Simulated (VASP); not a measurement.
# WS2 in VASP: single point with PBE

Aim: the single point of WS2 with PBE.

All numbers are computed with VASP 6.6.1; they aren't measurements. Logs are shortened: lines on timing, memory, paths and dates and some standing lists are left out, and cuts for length are marked.

### 1 The cell of the first run

The cell holds a slab with vacuum, 3 atoms: a = 3.183 Å, b = 3.183 Å, c = 16.118 Å, α = 90.00°, β = 90.00°, γ = 120.00°.

### 2 Single point, PBE, non-collinear spin, zero start, spin-orbit coupling

File INCAR:

```
ALGO = Normal ; EDIFF = 1E-6
ENCUT = 400 ; GGA = PE
GGA_COMPAT = False ; ISIF = 2
ISMEAR = 0 ; LASPH = True
LCHARG = False ; LMAXMIX = 4
LORBIT = 11 ; LORBMOM = True
LREAL = False ; LSORBIT = True
LWAVE = False ; MAGMOM = 0 0 0 0 0 0 0 0 0
NBANDS = 39 ; NELM = 200
NELMDL = -8 ; PREC = Accurate
SIGMA = 0.05
```

File KPOINTS:

```
k-points
0
Gamma
  24 24 1
```

File POSCAR:

```
WS2
1.0
    3.1832085600      0.0000000000      0.0000000000
   -1.5916042800      2.7567394800      0.0000000000
    0.0000000000      0.0000000000     16.1181716300
W S
1 2
Direct
    0.6666666700      0.3333333300      0.5000000000
    0.3333333300      0.6666666700      0.4032784200
    0.3333333300      0.6666666700      0.5967215800
```

Potentials or basis: VASP PAW PBE potentials, release 64 (W_sv, S).

The run is started by

```sh
$ cat potpaw_PBE.64/W_sv/POTCAR potpaw_PBE.64/S/POTCAR > POTCAR
$ mpirun -np 1 vasp_ncl > vasp.out
```

OUTCAR:

```text
EDIFF = 1E-6
   ENCUT = 400
   GGA = PE
   ISIF = 2
   ISMEAR = 0
   LASPH = True
   LORBIT = 11
   LREAL = False
   LSORBIT = True
   NELM = 200
   NELMDL = -8
   PREC = Accurate

 ion  position               nearest neighbor table
   1  0.667  0.333  0.500-   2 2.41   3 2.41   2 2.41   3 2.41   2 2.41   3 2.41
   2  0.333  0.667  0.403-   1 2.41   1 2.41   1 2.41
   3  0.333  0.667  0.597-   1 2.41   1 2.41   1 2.41

  LATTYP: Found a hexagonal cell.
 ALAT       =     3.1832085600
 C/A-ratio  =     5.0634984564

  Lattice vectors:

 A1 = (   3.1832085600,   0.0000000000,   0.0000000000)
 A2 = (  -1.5916042800,   2.7567394800,   0.0000000000)
 A3 = (   0.0000000000,   0.0000000000,  16.1181716300)

Analysis of symmetry for initial positions (statically):
=====================================================================
 Subroutine PRICEL returns:
 Original cell was already a primitive cell.

 Routine SETGRP: Setting up the symmetry group for a
 hexagonal supercell.

 Subroutine GETGRP returns: Found 12 space group operations
 (whereof 12 operations were pure point group operations)
 out of a pool of 24 trial point group operations.

The static configuration has the point symmetry D_3h.

Analysis of symmetry for dynamics (positions and initial velocities):
=====================================================================
 Subroutine PRICEL returns:
 Original cell was already a primitive cell.

 Routine SETGRP: Setting up the symmetry group for a
 hexagonal supercell.

 Subroutine GETGRP returns: Found 12 space group operations
 (whereof 12 operations were pure point group operations)
 out of a pool of 24 trial point group operations.

The dynamic configuration has the point symmetry D_3h.

Analysis of structural, dynamic, and magnetic symmetry:
=====================================================================
 Subroutine PRICEL returns:
 Original cell was already a primitive cell.

 Routine SETGRP: Setting up the symmetry group for a
 hexagonal supercell.

 Subroutine GETGRP returns: Found 12 space group operations
 (whereof 12 operations were pure point group operations)
 out of a pool of 24 trial point group operations.

The overall configuration has the point symmetry D_3h.

 Subroutine INISYM returns: Found 12 space group operations
 (whereof 12 operations are pure point group operations),
 and found     1 'primitive' translations
[... 1167 lines left out ...]
      1.59160      0.91891      8.05909        -0.000000      0.000000     -0.000000
     -0.00000      1.83783      6.50011         0.000000      0.000000     -0.299243
     -0.00000      1.83783      9.61806         0.000000     -0.000000      0.299243
 -----------------------------------------------------------------------------------
    total drift:                               -0.000002      0.000001      0.000000

  FREE ENERGIE OF THE ION-ELECTRON SYSTEM (eV)
  ---------------------------------------------------
  free  energy   TOTEN  =       -24.4273820874 eV

  energy  without entropy=      -24.4273820874  energy(sigma->0) =      -24.42738209

 orbital moment (x)

 # of ion     p       d       tot
 ----------------------------------------
  1         0.000  -0.000  -0.000
  2         0.000   0.000   0.000
  3        -0.000   0.000  -0.000
 ----------------------------------------
           -0.000  -0.000  -0.000

 orbital moment (y)

 # of ion     p       d       tot
 ----------------------------------------
  1        -0.000  -0.000  -0.000
  2         0.000   0.000   0.000
  3        -0.000   0.000  -0.000
 ----------------------------------------
           -0.000  -0.000  -0.000

 orbital moment (z)

 # of ion     p       d       tot
 ----------------------------------------
  1         0.000   0.000   0.000
  2         0.000   0.000   0.000
  3         0.000   0.000   0.000
 ----------------------------------------
            0.000   0.000   0.000

 Spin-Orbit-Coupling matrix elements

 Ion:    1  E_soc:     -1.4921162
 l=   1
     0.0000000    -0.2213231    -0.2222230
    -0.2213231     0.0000000    -0.2213231
    -0.2222230    -0.2213231     0.0000000
 l=   2
     0.0000000    -0.0051344     0.0000000    -0.0051344    -0.0227042
    -0.0051344     0.0000000    -0.0167839    -0.0043795    -0.0051344
     0.0000000    -0.0167839     0.0000000    -0.0167839     0.0000000
    -0.0051344    -0.0043795    -0.0167839     0.0000000    -0.0051344
    -0.0227042    -0.0051344     0.0000000    -0.0051344     0.0000000
 l=   3
     0.0000000     0.0000000     0.0000000     0.0000000     0.0000000     0.0000000     0.0000000
     0.0000000     0.0000000     0.0000000     0.0000000     0.0000000     0.0000000     0.0000000
     0.0000000     0.0000000     0.0000000     0.0000000     0.0000000     0.0000000     0.0000000
     0.0000000     0.0000000     0.0000000     0.0000000     0.0000000     0.0000000     0.0000000
[... 29 lines left out ...]
 l=   2
     0.0000000     0.0000000     0.0000000     0.0000000     0.0000000
     0.0000000     0.0000000     0.0000000     0.0000000     0.0000000
     0.0000000     0.0000000     0.0000000     0.0000000     0.0000000
     0.0000000     0.0000000     0.0000000     0.0000000     0.0000000
     0.0000000     0.0000000     0.0000000     0.0000000     0.0000000
 l=   3
     0.0000000     0.0000000     0.0000000     0.0000000     0.0000000     0.0000000     0.0000000
     0.0000000     0.0000000     0.0000000     0.0000000     0.0000000     0.0000000     0.0000000
     0.0000000     0.0000000     0.0000000     0.0000000     0.0000000     0.0000000     0.0000000
     0.0000000     0.0000000     0.0000000     0.0000000     0.0000000     0.0000000     0.0000000
     0.0000000     0.0000000     0.0000000     0.0000000     0.0000000     0.0000000     0.0000000
     0.0000000     0.0000000     0.0000000     0.0000000     0.0000000     0.0000000     0.0000000
     0.0000000     0.0000000     0.0000000     0.0000000     0.0000000     0.0000000     0.0000000

 total charge

# of ion       s       p       d       tot
------------------------------------------
    1        2.320   6.331   3.382  12.032
    2        1.358   2.364   0.000   3.722
    3        1.358   2.364   0.000   3.722
--------------------------------------------------
tot          5.036  11.059   3.382  19.477

 magnetization (x)

# of ion       s       p       d       tot
------------------------------------------
    1        0.000   0.000  -0.000  -0.000
    2        0.000   0.000   0.000   0.000
    3       -0.000   0.000   0.000   0.000
--------------------------------------------------
tot          0.000   0.000  -0.000   0.000

 magnetization (y)

# of ion       s       p       d       tot
------------------------------------------
    1        0.000   0.000  -0.000   0.000
    2        0.000   0.000   0.000   0.000
    3        0.000  -0.000   0.000  -0.000
--------------------------------------------------
tot          0.000  -0.000  -0.000  -0.000

 magnetization (z)

# of ion       s       p       d       tot
------------------------------------------
    1        0.000   0.000  -0.000   0.000
    2       -0.000   0.000   0.000  -0.000
    3        0.000   0.000   0.000   0.000
--------------------------------------------------
tot          0.000   0.000  -0.000   0.000
```

OSZICAR:

```text
N       E                     dE             d eps       ncg     rms          rms(c)
DAV:   1     0.199649813255E+03    0.19965E+03   -0.12094E+04 10174   0.924E+02
DAV:   2    -0.101863613962E+02   -0.20984E+03   -0.20287E+03 10910   0.267E+02
DAV:   3    -0.254347313353E+02   -0.15248E+02   -0.15066E+02 11079   0.709E+01
[... 17 lines left out ...]
DAV:  21    -0.244273476966E+02   -0.49528E-04   -0.22520E-06  8944   0.541E-03    0.366E-03
DAV:  22    -0.244273613503E+02   -0.13654E-04   -0.23565E-07  7776   0.164E-03    0.157E-03
DAV:  23    -0.244273801889E+02   -0.18839E-04   -0.10168E-06  8126   0.299E-03    0.212E-03
DAV:  24    -0.244273812739E+02   -0.10850E-05   -0.25071E-08  7480   0.704E-04    0.589E-04
DAV:  25    -0.244273820874E+02   -0.81349E-06   -0.38728E-08  6793   0.746E-04
   1 F= -.24427382E+02 E0= -.24427382E+02  d E =-.237821E-14  mag=    -0.0000     0.0000     0.0000
```

It took 31 min on 1 thread of AMD EPYC (Zen 4), shared host; peak memory 0.83 GiB.

What came out:

* Free energy: -24.4274 eV
* Largest force: 0.299 eV/Å
* Net moment: 0.00 μB per cell
* Valence electrons inside the program's atomic spheres: W 12.03; S 3.72

Forces on the atoms (eV/Å):
```
W    0.000  0.000  0.000
S    0.000  0.000 -0.299
S    0.000  0.000  0.299
```

Moments on the atoms (μB; x, y, z):
```
W   0.00 0.00 0.00
S   0.00 0.00 0.00
S   0.00 0.00 0.00
```

Caveat: there is no dipole correction, which matters where the two faces differ.
